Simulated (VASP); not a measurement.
# MoW3 (Pm-3m) in VASP: notebook

Runs on MoW3. Level: PBE. Tasks: single point, relaxation of cell and atoms.

All numbers are computed with VASP 6.6.1; they aren't measurements. Logs are shortened: lines on timing, memory, paths and dates and some standing lists are left out, and cuts for length are marked.

### Step 1. The cell of the first run

It takes space group Pm-3m (No. 221, cubic). The conventional cell has a = 4.028 Å, b = 4.028 Å, c = 4.028 Å, α = 90.00°, β = 90.00°, γ = 90.00°. Mo (site symmetry m-3m) has 12 W at 2.85 Å within 3.8 Å. Within 3.8 Å of W (site symmetry 4/mmm) lie 4 Mo at 2.85 Å and 8 W at 2.85 Å.

### Step 2. Single point, PBE

Input file INCAR:

```
PREC = Accurate
ENCUT = 520
EDIFF = 1E-6
ISMEAR = 0
SIGMA = 0.1
LREAL = F
LASPH = T
NELM = 80
ALGO = Fast
ISIF = 2
LWAVE = F
LCHARG = T
GGA = PE
LELF = T
LVHAR = T
NBANDS = 36
```

Input file KPOINTS:

```
regular mesh
0
Gamma
  12 12 12
```

Input file POSCAR:

```
MoW3
1.0
    4.0284486112      0.0000000000      0.0000000000
    0.0000000000      4.0284486112      0.0000000000
    0.0000000000      0.0000000000      4.0284486112
Mo W
1 3
Direct
    0.0000000000      0.0000000000      0.0000000000
    0.0000000000      0.5000000000      0.5000000000
    0.5000000000      0.0000000000      0.5000000000
    0.5000000000      0.5000000000      0.0000000000
```

Potentials or basis: VASP PAW PBE potentials, release 64 (Mo_sv, W_sv).

The run is started by

```
cat potpaw_PBE.64/Mo_sv/POTCAR potpaw_PBE.64/W_sv/POTCAR > POTCAR
mpirun -np 1 vasp_std > vasp.out
```

OUTCAR:

```text
PREC = Accurate
   ENCUT = 520
   EDIFF = 1E-6
   ISMEAR = 0
   LREAL = F
   LASPH = T
   NELM = 80
   ISIF = 2
   GGA = PE

 ion  position               nearest neighbor table
   1  0.000  0.000  0.000-   2 2.85   3 2.85   4 2.85   2 2.85   3 2.85   2 2.85   4 2.85   2 2.85
                             3 2.85   4 2.85   3 2.85   4 2.85
   2  0.000  0.500  0.500-   1 2.85   3 2.85   4 2.85   1 2.85   4 2.85   1 2.85   3 2.85   1 2.85
                             3 2.85   4 2.85   4 2.85   3 2.85
   3  0.500  0.000  0.500-   1 2.85   2 2.85   4 2.85   1 2.85   4 2.85   2 2.85   4 2.85   4 2.85
                             1 2.85   2 2.85   1 2.85   2 2.85
   4  0.500  0.500  0.000-   1 2.85   2 2.85   3 2.85   2 2.85   3 2.85   1 2.85   3 2.85   3 2.85
                             1 2.85   2 2.85   2 2.85   1 2.85

  LATTYP: Found a simple cubic cell.
 ALAT       =     4.0284486112

  Lattice vectors:

 A1 = (   4.0284486112,   0.0000000000,   0.0000000000)
 A2 = (   0.0000000000,   4.0284486112,   0.0000000000)
 A3 = (   0.0000000000,   0.0000000000,   4.0284486112)

Analysis of symmetry for initial positions (statically):
=====================================================================
 Subroutine PRICEL returns:
 Original cell was already a primitive cell.

 Routine SETGRP: Setting up the symmetry group for a
 simple cubic supercell.

 Subroutine GETGRP returns: Found 48 space group operations
 (whereof 48 operations were pure point group operations)
 out of a pool of 48 trial point group operations.

The static configuration has the point symmetry O_h .

Analysis of symmetry for dynamics (positions and initial velocities):
=====================================================================
 Subroutine PRICEL returns:
 Original cell was already a primitive cell.

 Routine SETGRP: Setting up the symmetry group for a
 simple cubic supercell.

 Subroutine GETGRP returns: Found 48 space group operations
 (whereof 48 operations were pure point group operations)
 out of a pool of 48 trial point group operations.

The dynamic configuration has the point symmetry O_h .

 Subroutine INISYM returns: Found 48 space group operations
 (whereof 48 operations are pure point group operations),
 and found     1 'primitive' translations

----------------------------------------------------------------------------------------

                                     Primitive cell

  volume of cell :      65.3753

  direct lattice vectors                    reciprocal lattice vectors
     4.028448611  0.000000000  0.000000000     0.248234518  0.000000000  0.000000000
     0.000000000  4.028448611  0.000000000     0.000000000  0.248234518  0.000000000
     0.000000000  0.000000000  4.028448611     0.000000000  0.000000000  0.248234518

  length of vectors
     4.028448611  4.028448611  4.028448611     0.248234518  0.248234518  0.248234518

  position of ions in fractional coordinates (direct lattice)
     0.000000000  0.000000000  0.000000000
     0.000000000  0.500000000  0.500000000
     0.500000000  0.000000000  0.500000000
     0.500000000  0.500000000  0.000000000

  ion indices of the primitive-cell ions
   primitive index   ion index
                 1           1
                 2           2
                 3           3
                 4           4

----------------------------------------------------------------------------------------

 KPOINTS: regular mesh

Automatic generation of k-mesh.
 Grid dimensions read from file:
 generate k-points for:   12   12   12

 Generating k-lattice:

  Cartesian coordinates                     Fractional coordinates (reciprocal lattice)
     0.020686210  0.000000000  0.000000000     0.083333333  0.000000000  0.000000000
     0.000000000  0.020686210  0.000000000     0.000000000  0.083333333  0.000000000
     0.000000000  0.000000000  0.020686210     0.000000000  0.000000000  0.083333333

  Length of vectors
     0.020686210  0.020686210  0.020686210

  Shift w.r.t. Gamma in fractional coordinates (k-lattice)
     0.000000000  0.000000000  0.000000000

 Subroutine IBZKPT returns following result:
 ===========================================

 Found     84 irreducible k-points:

 Following reciprocal coordinates:
            Coordinates               Weight
  0.000000  0.000000  0.000000      1.000000
  0.083333  0.000000  0.000000      6.000000
  0.166667  0.000000  0.000000      6.000000
  0.250000  0.000000  0.000000      6.000000
  0.333333  0.000000  0.000000      6.000000
  0.416667  0.000000  0.000000      6.000000
[... 16 lines left out ...]
  0.333333  0.333333  0.000000     12.000000
  0.416667  0.333333  0.000000     24.000000
 [... further k-points ...]
   k-points           NKPTS =     84   k-points in BZ     NKDIM =     84   number of bands    NBANDS=     36
   number of dos      NEDOS =    301   number of ions     NIONS =      4
   total plane-waves  NPLWV =  27000
   dimension x,y,z NGX =    30 NGY =   30 NGZ =   30
   dimension x,y,z NGXF=    60 NGYF=   60 NGZF=   60
   ions per type =               1   3
   NGX,Y,Z   is equivalent  to a cutoff of  12.38, 12.38, 12.38 a.u.
   NGXF,Y,Z  is equivalent  to a cutoff of  24.76, 24.76, 24.76 a.u.
 SYSTEM =  unknown system
   PREC   = accura    normal or accurate (medium, high low for compatibility)
   ISTART =      0    job   : 0-new  1-cont  2-samecut
   ICHARG =      2    charge: 1-file 2-atom 10-const
   ISPIN  =      1    spin polarized calculation?
   LNONCOLLINEAR =      F non collinear calculations
   LSORBIT =      F    spin-orbit coupling
   LASPH  =      T    aspherical Exc in radial PAW
   ENCUT  =  520.0 eV  38.22 Ry    6.18 a.u.   7.49  7.49  7.49*2*pi/ulx,y,z
   NELM   =     80;   NELMIN=  2; NELMDL= -5     # of ELM steps
   EDIFF  = 0.1E-05   stopping-criterion for ELM
   LREAL  =      F    real-space projection
   EDIFFG = 0.1E-04   stopping-criterion for IOM
   NSW    =      0    number of steps for IOM
   IBRION =     -1    ionic relax: 0-MD 1-quasi-New 2-CG
   NFREE  =      0    steps in history (QN), initial steepest desc. (CG)
   ISIF   =      2    stress and relaxation
   ISYM   =      2    0-nonsym 1-usesym 2-fastsym
   POTIM  = 0.5000    time-step for ionic-motion
   TEBEG  =    0.0;   TEEND  =   0.0 temperature during run
   PSTRESS=    0.0 pullay stress
   NELECT =      56.0000    total number of electrons
   NUPDOWN=      -1.0000    fix difference up-down
   EMIN   =  10.00;   EMAX   =-10.00  energy-range for DOS
   EFERMI =   0.00;   METHOD = LEGACY
   ISMEAR =     0;   SIGMA  =   0.10  broadening in eV -4-tet -1-fermi 0-gaus
   EFERMI_NEDOS =   21; number of points for ismear=-14 and -15
   IALGO  =     68    algorithm
   IMIX   =      4    mixing-type and parameters
     AMIX     =   0.40;   BMIX     =  1.00
     AMIX_MAG =   1.60;   BMIX_MAG =  1.00
  volume/ion in A,a.u.               =      16.34       110.29
  Fermi-wavevector in a.u.,A,eV,Ry     =   1.554771  2.938091 32.889525  2.417312
  Thomas-Fermi vector in A             =   2.658809
   LORBIT       =      0    0 simple, 1 ext, 2 COOP (PROOUT), +10 PAW based schemes
   GGA     = PE    functional components
   LHFCALC =     F    Hartree Fock is set to
   AEXX    =    0.0000 exact exchange contribution
   IVDW    =     0    specifies the selected vdW correction
   LEPSILON=     F    determine dielectric tensor
   LRPA    =     F    only Hartree local field effects (RPA)
 non-spin polarized calculation
 RMM-DIIS sequential band-by-band and
 Gauss-broadening in eV      SIGMA  =   0.10
  energy-cutoff  :      520.00
  volume of cell :       65.38
 maximum number of plane-waves:      1791
 NGX is ok and might be reduce to    30

 number of electron      55.9999989 magnetization

 Free energy of the ion-electron system (eV)
  ---------------------------------------------------
  ext. energy  EPLUGINS =         0.00000000
  ---------------------------------------------------
  free energy    TOTEN  =       -47.92430455 eV

  energy without entropy =      -47.89527833  energy(sigma->0) =      -47.90979144

 E-fermi :  10.7636     XC(G=0): -13.3759

 val. band max:       10.7612892188   @ k =   0.5000   0.4167   0.2500
 cond. band min:      10.7690628991   @ k =   0.4167   0.4167   0.2500
 fundamental gap:      0.0077736803
 Fermi energy:        10.7636113614

 k-point     1 :       0.0000    0.0000    0.0000
  band No.  band energies     occupation
      1     -62.8633      2.00000
      2     -62.7552      2.00000
      3     -62.7552      2.00000
      4     -49.7050      2.00000
      5     -27.4472      2.00000
      6     -27.4472      2.00000
[... 28 lines left out ...]
     35      15.9032      0.00000
     36      15.9080      0.00000

 k-point     2 :       0.0833    0.0000    0.0000
  band No.  band energies     occupation
      1     -62.8616      2.00000
      2     -62.7568      2.00000
      3     -62.7551      2.00000
      4     -49.7050      2.00000
      5     -27.4389      2.00000
      6     -27.4389      2.00000
[... 28 lines left out ...]
     35      15.8860      0.00000
     36      15.8933      0.00000

 k-point     3 :       0.1667    0.0000    0.0000
  band No.  band energies     occupation
      1     -62.8568      2.00000
      2     -62.7615      2.00000
      3     -62.7551      2.00000
      4     -49.7051      2.00000
      5     -27.4150      2.00000
      6     -27.4150      2.00000
[... 28 lines left out ...]
     35      15.3480      0.00000
     36      15.3948      0.00000
[... 742 lines left out ...]
 k-point    23 :       0.3333    0.3333    0.0000
  band No.  band energies     occupation
      1     -62.8213      2.00000
      2     -62.7819      2.00000
      3     -62.7696      2.00000
      4     -49.7052      2.00000
      5     -27.3776      2.00000
      6     -27.2251      2.00000
[... 28 lines left out ...]
     35      13.9049      0.00000
     36      14.5103      0.00000

 k-point    24 :       0.4167    0.3333    0.0000
  band No.  band energies     occupation
      1     -62.8133      2.00000
      2     -62.7872      2.00000
      3     -62.7722      2.00000
      4     -49.7052      2.00000
      5     -27.3611      2.00000
      6     -27.2787      2.00000
[... 28 lines left out ...]
     35      13.8593      0.00000
     36      14.2049      0.00000

 [... further k-points ...]

------------------------ aborting loop because EDIFF is reached ----------------------------------------

  FORCE on cell =-STRESS in cart. coord.  units (eV):
  Direction    XX          YY          ZZ          XY          YZ          ZX
  --------------------------------------------------------------------------------------
  -------------------------------------------------------------------------------------
  Total        0.1971682      0.1971682      0.1971682      0.0000000     -0.0000000      0.0000000
  in kB        4.8320792      4.8320792      4.8320792      0.0000000     -0.0000000      0.0000000
  external PRESSURE =       4.8320792 kB  Pullay stress =       0.0000000 kB

 VOLUME and BASIS-vectors are now :
 -----------------------------------------------------------------------------
  energy-cutoff  :      520.00
  volume of cell :       65.38
      direct lattice vectors                 reciprocal lattice vectors
     4.028448611  0.000000000  0.000000000     0.248234518  0.000000000  0.000000000
     0.000000000  4.028448611  0.000000000     0.000000000  0.248234518  0.000000000
     0.000000000  0.000000000  4.028448611     0.000000000  0.000000000  0.248234518

 POSITION                                       TOTAL-FORCE (eV/Angst)
 -----------------------------------------------------------------------------------
      0.00000      0.00000      0.00000         0.000000      0.000000      0.000000
      0.00000      2.01422      2.01422         0.000000      0.000000      0.000000
      2.01422      0.00000      2.01422         0.000000      0.000000      0.000000
      2.01422      2.01422      0.00000         0.000000      0.000000      0.000000
 -----------------------------------------------------------------------------------
    total drift:                                0.000000      0.000000     -0.000000

  FREE ENERGIE OF THE ION-ELECTRON SYSTEM (eV)
  ---------------------------------------------------
  free  energy   TOTEN  =       -47.9243045538 eV

  energy  without entropy=      -47.8952783278  energy(sigma->0) =      -47.90979144
```

Run time: 95 s. Hardware: 1 thread of AMD EPYC 9R45 (Zen 5), shared host; peak memory 0.25 GiB.

Results:

| Item | Value |
| --- | --- |
| Free energy | -47.9243 eV |
| Pressure | 0.5 GPa |
| Band gap on the k mesh | zero (bands 28 and 29 overlap by 2.84 eV) |

Levels at points of the mesh, in eV from the Fermi level:
```tsv
k point	band 24	band 25	band 26	band 27	band 28	band 29	band 30	band 31	band 32	band 33
(0.00, 0.00, 0.00)	-0.58	-0.58	-0.58	2.38	2.38	3.29	3.29	3.29	4.63	4.63
(0.50, 0.00, 0.00)	-1.98	-1.89	-1.89	-0.10	-0.03	1.31	1.34	1.36	1.36	1.65
(0.50, 0.50, 0.00)	-1.91	-1.83	-1.81	-1.76	-1.76	0.53	0.91	0.92	0.92	1.97
(0.50, 0.50, 0.50)	-0.80	-0.80	-0.75	-0.75	-0.75	0.68	0.93	0.93	0.93	4.57
```

Caveat: spin-orbit coupling is left out, which moves the levels of the heavy elements.

### Step 3. Relaxation of cell and atoms, PBE

This run uses another cell than the first one, of 16.40 Å³/atom.

Input file INCAR:

```
SYSTEM = MoW3
  PREC = Accurate
  ENCUT = 600
  EDIFF = 1E-6
  ISMEAR = 0
  SIGMA = 0.1
  LREAL = .FALSE.
  LASPH = .TRUE.
  NELM = 60
  ALGO = Fast
  ISIF = 3
  LWAVE = .FALSE.
  LCHARG = .FALSE.
  GGA = PE
  IBRION = 2
  NSW = 100
  EDIFFG = -0.01
```

Input file KPOINTS:

```
Automatic mesh
0
G
  12 12 12
  0 0 0
```

Input file POSCAR:

```
MoW3
1.0
    4.0334053894      0.0000000000      0.0000000000
    0.0000000000      4.0334053894      0.0000000000
    0.0000000000      0.0000000000      4.0334053894
Mo W
1 3
Direct
    0.0000000000      0.0000000000      0.0000000000
    0.0000000000      0.5000000000      0.5000000000
    0.5000000000      0.0000000000      0.5000000000
    0.5000000000      0.5000000000      0.0000000000
```

Potentials or basis: VASP PAW PBE potentials, release 64 (Mo_sv, W_sv).

The run is started by

```
cat potpaw_PBE.64/Mo_sv/POTCAR potpaw_PBE.64/W_sv/POTCAR > POTCAR
mpirun -np 1 vasp_std > vasp.out
```

Run time: 3.4 min. Hardware: 1 thread of AMD EPYC 9R45 (Zen 5), shared host; peak memory 0.3 GiB.

It converged, with:

```
Free energy                           : -47.9248 eV
Relaxed volume                        : 16.37 Å³/atom
Relaxed cell                          : a = 4.031 Å, b = 4.031 Å, c = 4.031 Å, α = 90.00°, β = 90.00°, γ = 90.00°
Space group after relaxing (to 0.1 Å) : Pm-3m (No. 221)
Energy gained by relaxing             : 0.0 meV/atom
Ionic steps                           : 3
Pressure after relaxing               : 0.0 GPa
Band gap on the k mesh                : zero (bands 28 and 29 overlap by 2.83 eV)
```

The path:
| step | energy change (eV) | largest force (eV/Å) | pressure (GPa) | volume (Å³) |
| --- | --- | --- | --- | --- |
| 1 | 0.0000 | 0.0000 | -0.51 | 65.62 |
| 2 | 0.0016 | 0.0000 | 1.56 | 65.12 |
| 3 | -0.0002 | 0.0000 | 0.02 | 65.50 |

Final structure:
```yaml
crystal:
  lattice:
    - [4.03095, 0.00000, 0.00000]
    - [0.00000, 4.03095, 0.00000]
    - [0.00000, 0.00000, 4.03095]
  atoms:
    - { symbol: Mo, position: [0.00000, 0.00000, 0.00000] }
    - { symbol: W, position: [0.00000, 0.50000, 0.50000] }
    - { symbol: W, position: [0.50000, 0.00000, 0.50000] }
    - { symbol: W, position: [0.50000, 0.50000, 0.00000] }
```

Levels at points of the mesh, in eV from the Fermi level:
```
           k point  band 24  band 25  band 26  band 27  band 28  band 29  band 30  band 31  band 32  band 33
(0.00, 0.00, 0.00)    -0.58    -0.58    -0.58     2.38     2.38     3.28     3.28     3.28     4.61     4.62
(0.50, 0.00, 0.00)    -1.98    -1.89    -1.89    -0.10    -0.03     1.31     1.34     1.36     1.36     1.65
(0.50, 0.50, 0.00)    -1.90    -1.82    -1.80    -1.75    -1.75     0.53     0.91     0.92     0.92     1.96
(0.50, 0.50, 0.50)    -0.80    -0.80    -0.74    -0.74    -0.74     0.68     0.92     0.92     0.92     4.56
```

Caveat: spin-orbit coupling is left out, which moves the levels of the heavy elements.
